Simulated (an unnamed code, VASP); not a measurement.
One calculation of BN, two programs

Contents of INCAR:

```
SYSTEM = BN
PREC     = Accurate       ! precision mode
ENCUT    = 520            ! plane-wave cutoff, eV
EDIFF    = 1E-7           ! SCF threshold, eV
ISMEAR   = 0              ! smearing method
SIGMA    = 0.02           ! smearing width, eV
LREAL    = .False.        ! projectors in reciprocal space
LASPH    = .True.         ! aspherical terms in the spheres
NELM     = 120            ! most SCF steps
ALGO     = Normal         ! electronic algorithm
ISIF     = 2              ! what is computed and relaxed
LWAVE    = .False.        ! write WAVECAR
LCHARG   = .False.        ! write CHGCAR
GGA      = PS             ! functional
IBRION   = 2              ! ionic algorithm
NSW      = 60             ! ionic steps
EDIFFG   = -0.002         ! ionic threshold
GGA_COMPAT= .False.      
NELMIN   = 4
```

The input KPOINTS:

```
Automatic mesh
0
Gamma
  9 9 6
  0 0 0
```

POSCAR

```
BN
1.0
    2.5384741637      0.0000000000      0.0000000000
   -1.2692370818      2.1983831126      0.0000000000
    0.0000000000      0.0000000000      4.2656941373
B N
2 2
Direct
    0.3333333333      0.6666666667     -0.0002814119
    0.6666666667      0.3333333333      0.4997185881
    0.3333333333      0.6666666667      0.3742814119
    0.6666666667      0.3333333333      0.8742814119
```

Input for the unnamed code:

```yaml
crystal:
  lattice:
    - [2.5384741637, 0.0, 0.0]
    - [-1.2692370818, 2.1983831126, 0.0]
    - [0.0, 0.0, 4.2656941373]
  atoms:
    - { symbol: B, position: [0.3333333333, 0.6666666667, -0.0002814119] }
    - { symbol: B, position: [0.6666666667, 0.3333333333, 0.4997185881] }
    - { symbol: "N", position: [0.3333333333, 0.6666666667, 0.3742814119] }
    - { symbol: "N", position: [0.6666666667, 0.3333333333, 0.8742814119] }
basis:
  ecutwfc: 420
kpoints:
  mp_grid: { grid: [9, 9, 6] }
hamiltonian:
  xc: pbesol
  pseudopotentials: { kind: paw, paw: { folder: soft_1 } }
scf:
  occupations: { method: gaussian, width: 0.02 }
output:
  forces: true
  stress: true
  eigenvalues: true
relax:
  adjacent_minimum: "off"
  f_tol: 0.002
  max_steps: 40
```

Change from the starting cell: strained cell.

Alike in both runs: task relaxation of the atoms; functional PBEsol; k mesh 9 × 9 × 6; occupations gaussian, width 0.02 eV; no spin polarisation.

|  | VASP | unnamed code |
| --- | --- | --- |
| version | VASP 6.6.1 | unnamed code |
| potentials or method | VASP PAW PBE potentials, release 64 (B, N) | scalar-relativistic, plane waves, PAW |
| plane-wave cutoff (eV) | 520 | 420 |
| valence electrons in the cell | 16 | 16 |

|  | VASP | unnamed code | unnamed code less VASP |
| --- | --- | --- | --- |
| gap on the k mesh at the Fermi level, each at its own relaxed structure (eV) | 4.91 | 4.93 | +0.019 |

VASP's potentials were made for PBE, not for PBEsol, and the unnamed code warns of the same on its side. The unnamed code's warnings: stress scf threshold loose.

Cost of the runs:

- unnamed code: 1.1 s of wall time on 4 threads of an Intel Xeon Platinum 8259CL (Skylake/Cascade Lake), started by `dft run input.yaml --threads 4 --pin off --max-ram 10240MiB --backend cpu --events-out ev --progress --plain --runs-dir out`.

Each run was timed once on a host shared with other jobs, which can slow it. The unnamed code's time covers its whole relaxation, of 2 steps. The unnamed code was a development build.
